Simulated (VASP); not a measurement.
# Ta16H7C2N in VASP: single point with PBE+D3(BJ)

Aim: the single point of Ta16H7C2N with PBE+D3(BJ).

Program: VASP 6.6.1. These are calculated values, not measurements. Logs are shortened: lines on timing, memory, paths and dates and some standing lists are left out, and cuts for length are marked.

### Step 1. The cell of the first run

The cell holds a slab with vacuum, 26 atoms: a = 6.570 Å, b = 6.570 Å, c = 24.494 Å, α = 90.00°, β = 90.00°, γ = 90.00°.

### Step 2. Single point, PBE+D3(BJ)

The input, INCAR:

```
PREC     = Accurate       # precision mode
ENCUT    = 520            # plane-wave cutoff, eV
EDIFF    = 1E-6           # SCF threshold, eV
ISMEAR   = 0              # smearing method
SIGMA    = 0.1            # smearing width, eV
LREAL    = F              # projectors in reciprocal space
LASPH    = T              # aspherical terms in the spheres
NELM     = 120            # most SCF steps
ALGO     = Normal         # electronic algorithm
ISIF     = 2              # what is computed and relaxed
LWAVE    = F              # write WAVECAR
LCHARG   = F              # write CHGCAR
LDIPOL   = T            
IDIPOL   = 3            
DIPOL    = 0.5 0.5 0.511
GGA      = PE             # functional
IVDW     = 12             # dispersion correction
NBANDS   = 117            # bands
GGA_COMPAT= F            
NELMDL   = -8
```

The input, KPOINTS:

```
Automatic mesh
0
Gamma
  3 3 1
```

The input, POSCAR:

```
Ta16H7C2N
1.0
    6.5698933884      0.0000000000      0.0000000000
    0.0000000000      6.5698933884      0.0000000000
    0.0000000000      0.0000000000     24.4939200413
Ta C N H
16 2 1 7
Direct
    0.2500000000      0.7500000000      0.3266116647
    0.2500000000      0.2500000000      0.3266116647
    0.7500000000      0.7500000000      0.3266116647
    0.7500000000      0.2500000000      0.3266116647
    0.5000000000      0.5000000000      0.3936680340
    0.5000000000      0.0000000000      0.3936680340
    0.0000000000      0.5000000000      0.3936680340
    0.0000000000      0.0000000000      0.3936680340
    0.7519128145      0.2487900262      0.4601560189
    0.7457902751      0.7505726645      0.4615715671
    0.2483484858      0.2487657665      0.4599977260
    0.2547502661      0.7505146934      0.4614234844
    0.0014798892     -0.0084026599      0.5217685280
    0.0011065258      0.5078377345      0.5226387608
    0.5008781483      0.0170685906      0.5277237536
    0.4992265603      0.4732177778      0.5235857860
    0.6964468933     -0.0169157308      0.6492315940
    0.3250149843     -0.0147436518      0.6510692193
    0.5083526692     -0.0710534673      0.6196247509
    0.6914945487     -0.0713130946      0.6918534960
    0.7172216379      0.1487536023      0.6483034922
    0.8258837395     -0.0891999800      0.6280823448
    0.5073381369     -0.2276122405      0.6142241809
    0.3346467235     -0.0703239841      0.6935164358
    0.1917284621     -0.0833981249      0.6309381011
    0.3073737440      0.1513440524      0.6506910717
```

Potentials or basis: VASP PAW PBE potentials, release 64 (Ta_pv, C, N, H).

Launch:

```bash
$ cat potpaw_PBE.64/Ta_pv/POTCAR potpaw_PBE.64/C/POTCAR potpaw_PBE.64/N/POTCAR potpaw_PBE.64/H/POTCAR > POTCAR
$ mpirun -np 1 vasp_std > vasp.out
```

OUTCAR:

```text
PREC = Accurate
   ENCUT = 520
   EDIFF = 1E-6
   ISMEAR = 0
   LREAL = F
   LASPH = T
   NELM = 120
   ISIF = 2
   GGA = PE
   IVDW = 12
   NELMDL = -8
 IVDW          = 12

 ion  position               nearest neighbor table
   1  0.250  0.750  0.327-   5 2.84   6 2.84   7 2.84   8 2.84   2 3.28   3 3.28   2 3.28   3 3.28
                            12 3.30
   2  0.250  0.250  0.327-   5 2.84   6 2.84   7 2.84   8 2.84  11 3.27   4 3.28   1 3.28   1 3.28
                             4 3.28
   3  0.750  0.750  0.327-   5 2.84   6 2.84   7 2.84   8 2.84   1 3.28   4 3.28   4 3.28   1 3.28
                            10 3.31
   4  0.750  0.250  0.327-   5 2.84   6 2.84   7 2.84   8 2.84   9 3.27   3 3.28   2 3.28   3 3.28
                             2 3.28
   5  0.500  0.500  0.394-  12 2.84  10 2.84   3 2.84   4 2.84   1 2.84   2 2.84  11 2.85   9 2.85
                            16 3.19   7 3.28   6 3.28   6 3.28   7 3.28
   6  0.500  0.000  0.394-  12 2.83  11 2.84  10 2.84   9 2.84   1 2.84   2 2.84   3 2.84   4 2.84
                             5 3.28   8 3.28   5 3.28   8 3.28  15 3.29
   7  0.000  0.500  0.394-  11 2.83   9 2.83   3 2.84   4 2.84   1 2.84   2 2.84  12 2.87  10 2.88
                            14 3.16   8 3.28   5 3.28   8 3.28   5 3.28
   8  0.000  0.000  0.394-  11 2.82   9 2.82   3 2.84   4 2.84   1 2.84   2 2.84  10 2.87  12 2.87
                            13 3.14   7 3.28   6 3.28   7 3.28   6 3.28
   9  0.752  0.249  0.460-  16 2.71  15 2.79  13 2.80  14 2.81   8 2.82   7 2.83   6 2.84   5 2.85
[... 11 lines left out ...]
  15  0.501  0.017  0.528-  19 2.32   9 2.79  11 2.80  10 2.88  12 2.88  16 3.00   6 3.29  13 3.29
                            13 3.30  16 3.57
  16  0.499  0.473  0.524-  11 2.71   9 2.71  12 2.87  10 2.87  15 3.00   5 3.19  14 3.28  14 3.31
                            15 3.57
  17  0.696  0.983  0.649-  21 1.10  22 1.10  20 1.10  19 1.48
  18  0.325  0.985  0.651-  26 1.10  25 1.10  24 1.10  19 1.48
  19  0.508  0.929  0.620-  23 1.04  17 1.48  18 1.48  15 2.32
  20  0.691  0.929  0.692-  17 1.10
  21  0.717  0.149  0.648-  17 1.10
  22  0.826  0.911  0.628-  17 1.10
  23  0.507  0.772  0.614-  19 1.04
  24  0.335  0.930  0.694-  18 1.10
  25  0.192  0.917  0.631-  18 1.10
  26  0.307  0.151  0.651-  18 1.10

  LATTYP: Found a simple tetragonal cell.
 ALAT       =     6.5698933884
 C/A-ratio  =     3.7282066227

  Lattice vectors:

 A1 = (   6.5698933884,   0.0000000000,   0.0000000000)
 A2 = (   0.0000000000,   6.5698933884,   0.0000000000)
 A3 = (   0.0000000000,   0.0000000000,  24.4939200413)

Analysis of symmetry for initial positions (statically):
=====================================================================
 Subroutine PRICEL returns:
 Original cell was already a primitive cell.

 Routine SETGRP: Setting up the symmetry group for a
 simple tetragonal supercell.

 Subroutine GETGRP returns: Found  1 space group operations
 (whereof  1 operations were pure point group operations)
 out of a pool of 16 trial point group operations.

The static configuration has the point symmetry C_1 .

Analysis of symmetry for dynamics (positions and initial velocities):
=====================================================================
 Subroutine PRICEL returns:
 Original cell was already a primitive cell.

 Routine SETGRP: Setting up the symmetry group for a
 simple tetragonal supercell.

 Subroutine GETGRP returns: Found  1 space group operations
 (whereof  1 operations were pure point group operations)
 out of a pool of 16 trial point group operations.

The dynamic configuration has the point symmetry C_1 .

 Subroutine INISYM returns: Found  1 space group operations
 (whereof  1 operations are pure point group operations),
 and found     1 'primitive' translations

----------------------------------------------------------------------------------------

                                     Primitive cell

  volume of cell :    1057.2433

  direct lattice vectors                    reciprocal lattice vectors
     6.569893388  0.000000000  0.000000000     0.152209471  0.000000000  0.000000000
     0.000000000  6.569893388  0.000000000     0.000000000  0.152209471  0.000000000
     0.000000000  0.000000000 24.493920041     0.000000000  0.000000000  0.040826458

  length of vectors
     6.569893388  6.569893388 24.493920041     0.152209471  0.152209471  0.040826458

  position of ions in fractional coordinates (direct lattice)
     0.250000000  0.750000000  0.326611665
     0.250000000  0.250000000  0.326611665
     0.750000000  0.750000000  0.326611665
[... 66 lines left out ...]
     0.000000000  0.000000000  0.040826458     0.000000000  0.000000000  1.000000000

  Length of vectors
     0.050736490  0.050736490  0.040826458

  Shift w.r.t. Gamma in fractional coordinates (k-lattice)
     0.000000000  0.000000000  0.000000000

 Subroutine IBZKPT returns following result:
 ===========================================

 Found      5 irreducible k-points:

 Following reciprocal coordinates:
            Coordinates               Weight
  0.000000  0.000000  0.000000      1.000000
  0.333333  0.000000  0.000000      2.000000
  0.000000  0.333333  0.000000      2.000000
  0.333333  0.333333  0.000000      2.000000
 -0.333333  0.333333  0.000000      2.000000
   k-points           NKPTS =      5   k-points in BZ     NKDIM =      5   number of bands    NBANDS=    117
   number of dos      NEDOS =    301   number of ions     NIONS =     26
   total plane-waves  NPLWV = 480000
   dimension x,y,z NGX =    50 NGY =   50 NGZ =  192
   dimension x,y,z NGXF=   100 NGYF=  100 NGZF=  384
   ions per type =              16   2   1   7
   NGX,Y,Z   is equivalent  to a cutoff of  12.65, 12.65, 13.03 a.u.
   NGXF,Y,Z  is equivalent  to a cutoff of  25.30, 25.30, 26.06 a.u.
 SYSTEM =  unknown system
   PREC   = accura    normal or accurate (medium, high low for compatibility)
   ISTART =      0    job   : 0-new  1-cont  2-samecut
   ICHARG =      2    charge: 1-file 2-atom 10-const
   ISPIN  =      1    spin polarized calculation?
   LNONCOLLINEAR =      F non collinear calculations
   LSORBIT =      F    spin-orbit coupling
   LASPH  =      T    aspherical Exc in radial PAW
   ENCUT  =  520.0 eV  38.22 Ry    6.18 a.u.  12.22 12.22 45.54*2*pi/ulx,y,z
   NELM   =    120;   NELMIN=  2; NELMDL= -8     # of ELM steps
   EDIFF  = 0.1E-05   stopping-criterion for ELM
   LREAL  =      F    real-space projection
   EDIFFG = 0.1E-04   stopping-criterion for IOM
   NSW    =      0    number of steps for IOM
   IBRION =     -1    ionic relax: 0-MD 1-quasi-New 2-CG
   NFREE  =      0    steps in history (QN), initial steepest desc. (CG)
   ISIF   =      2    stress and relaxation
   ISYM   =      2    0-nonsym 1-usesym 2-fastsym
   POTIM  = 0.5000    time-step for ionic-motion
   TEBEG  =    0.0;   TEEND  =   0.0 temperature during run
   PSTRESS=    0.0 pullay stress
   NELECT =     196.0000    total number of electrons
   NUPDOWN=      -1.0000    fix difference up-down
   EMIN   =  10.00;   EMAX   =-10.00  energy-range for DOS
   EFERMI =   0.00;   METHOD = LEGACY
   ISMEAR =     0;   SIGMA  =   0.10  broadening in eV -4-tet -1-fermi 0-gaus
   EFERMI_NEDOS =   21; number of points for ismear=-14 and -15
   IALGO  =     38    algorithm
   IMIX   =      4    mixing-type and parameters
     AMIX     =   0.40;   BMIX     =  1.00
     AMIX_MAG =   1.60;   BMIX_MAG =  1.00
  volume/ion in A,a.u.               =      40.66       274.41
  Fermi-wavevector in a.u.,A,eV,Ry     =   0.933473  1.764009 11.855740  0.871372
  Thomas-Fermi vector in A             =   2.060178
   LORBIT       =      0    0 simple, 1 ext, 2 COOP (PROOUT), +10 PAW based schemes
   GGA     = PE    functional components
   LHFCALC =     F    Hartree Fock is set to
   AEXX    =    0.0000 exact exchange contribution
   IVDW    =    12    specifies the selected vdW correction
   LEPSILON=     F    determine dielectric tensor
   LRPA    =     F    only Hartree local field effects (RPA)
 non-spin polarized calculation
 Gauss-broadening in eV      SIGMA  =   0.10
  energy-cutoff  :      520.00
  volume of cell :     1057.24
 maximum number of plane-waves:     28499
 NGX is ok and might be reduce to    50

 dipolmoment           0.000000      0.000000      0.006690 electrons x Angstroem

 number of electron     195.9999988 magnetization

 dipolmoment           0.000000      0.000000     -0.386807 electrons x Angstroem

 Free energy of the ion-electron system (eV)
  ---------------------------------------------------
  ext. energy  EPLUGINS =         0.00000000
  ---------------------------------------------------
  free energy    TOTEN  =      -226.84519354 eV

  energy without entropy =     -226.71166771  energy(sigma->0) =     -226.77843062

 E-fermi :  -0.2126     XC(G=0):  -4.9744

 val. band max:       -0.2132398387   @ k =   0.3333   0.3333   0.0000
 cond. band min:      -0.2064587291   @ k =   0.0000   0.3333   0.0000
 fundamental gap:      0.0067811095
 Fermi energy:        -0.2125670305

 k-point     1 :       0.0000    0.0000    0.0000
  band No.  band energies     occupation
      1     -35.1875      2.00000
      2     -35.1862      2.00000
      3     -35.1749      2.00000
      4     -35.1700      2.00000
      5     -35.1558      2.00000
      6     -35.1540      2.00000
[... 554 lines left out ...]
    109       0.3928      0.00000
    110       0.5194      0.00000
 [bands above 110 left out]

------------------------ aborting loop because EDIFF is reached ----------------------------------------

 vacuum level on the upper side and lower side of the slab       (xc-potential included)        -0.846         0.688

 Edisp (eV)   -7.25841

 E8    (eV) :    -3.8110

  FORCE on cell =-STRESS in cart. coord.  units (eV):
  Direction    XX          YY          ZZ          XY          YZ          ZX
  --------------------------------------------------------------------------------------
  -------------------------------------------------------------------------------------
  Total     -18.51874   -17.86952    -4.30514     0.00034    -0.06075    -0.05361
  in kB     -28.06383   -27.07999    -6.52414     0.00052    -0.09205    -0.08125
  external pressure =      -20.56 kB  Pullay stress =        0.00 kB

 VOLUME and BASIS-vectors are now :
 -----------------------------------------------------------------------------
  energy-cutoff  :      520.00
  volume of cell :     1057.24
      direct lattice vectors                 reciprocal lattice vectors
     6.569893388  0.000000000  0.000000000     0.152209471  0.000000000  0.000000000
     0.000000000  6.569893388  0.000000000     0.000000000  0.152209471  0.000000000
     0.000000000  0.000000000 24.493920041     0.000000000  0.000000000  0.040826458

 POSITION                                       TOTAL-FORCE (eV/Angst)
 -----------------------------------------------------------------------------------
      1.64247      4.92742      8.00000        -0.033110      0.006490      0.659845
      1.64247      1.64247      8.00000         0.036835     -0.000549      0.630973
      4.92742      4.92742      8.00000         0.035596      0.012929      0.671212
      4.92742      1.64247      8.00000        -0.035330     -0.003770      0.639786
      3.28495      3.28495      9.64247         0.012848     -0.013814     -0.587756
      3.28495      0.00000      9.64247         0.017673     -0.006901     -0.928882
[... 18 lines left out ...]
      1.25964      6.02198     15.45415         0.000621     -0.000732      0.000351
      2.01941      0.99431     15.93798        -0.004142      0.002498     -0.000590
 -----------------------------------------------------------------------------------
    total drift:                               -0.000046     -0.000144     -0.000038

  FREE ENERGIE OF THE ION-ELECTRON SYSTEM (eV)
  ---------------------------------------------------
  free  energy   TOTEN  =      -234.1036016413 eV

  energy  without entropy=     -233.9700758141  energy(sigma->0) =     -234.03683873

 vacuum level on the upper side and lower side of the slab         2.116         3.698
```

Wall time 51 min (1 thread of Oxide Virtual Turin-like, shared host); peak memory 1.2 GiB.

What came out:

| Quantity | Value |
| --- | --- |
| Free energy | -234.1036 eV |
| Largest force | 0.929 eV/Å |
| Band gap on the k mesh | zero (bands 98 and 99 overlap by 0.14 eV) |
| Dispersion energy per atom | -0.279 eV |

Forces in eV/Å, atoms in the order of the input:
```
Ta  -0.033  0.006  0.660
Ta   0.037 -0.001  0.631
Ta   0.036  0.013  0.671
Ta  -0.035 -0.004  0.640
Ta   0.013 -0.014 -0.588
Ta   0.018 -0.007 -0.929
Ta  -0.011  0.271 -0.635
Ta  -0.013 -0.266 -0.527
Ta   0.000  0.008  0.013
Ta  -0.002 -0.001  0.011
Ta  -0.002  0.008  0.012
Ta   0.000  0.001  0.011
Ta   0.002 -0.003  0.007
Ta   0.001 -0.006  0.002
Ta  -0.009  0.001  0.003
Ta   0.004 -0.002  0.011
C    0.027  0.005 -0.013
C   -0.026  0.017 -0.010
N   -0.004 -0.047 -0.004
H    0.001 -0.005  0.019
H    0.001  0.004 -0.001
H   -0.003  0.005  0.004
H    0.000  0.023 -0.009
H    0.000 -0.009  0.021
H    0.001 -0.001  0.000
H   -0.004  0.002 -0.001
```

Caveat: spin-orbit coupling is left out, which moves the levels of the heavy elements.
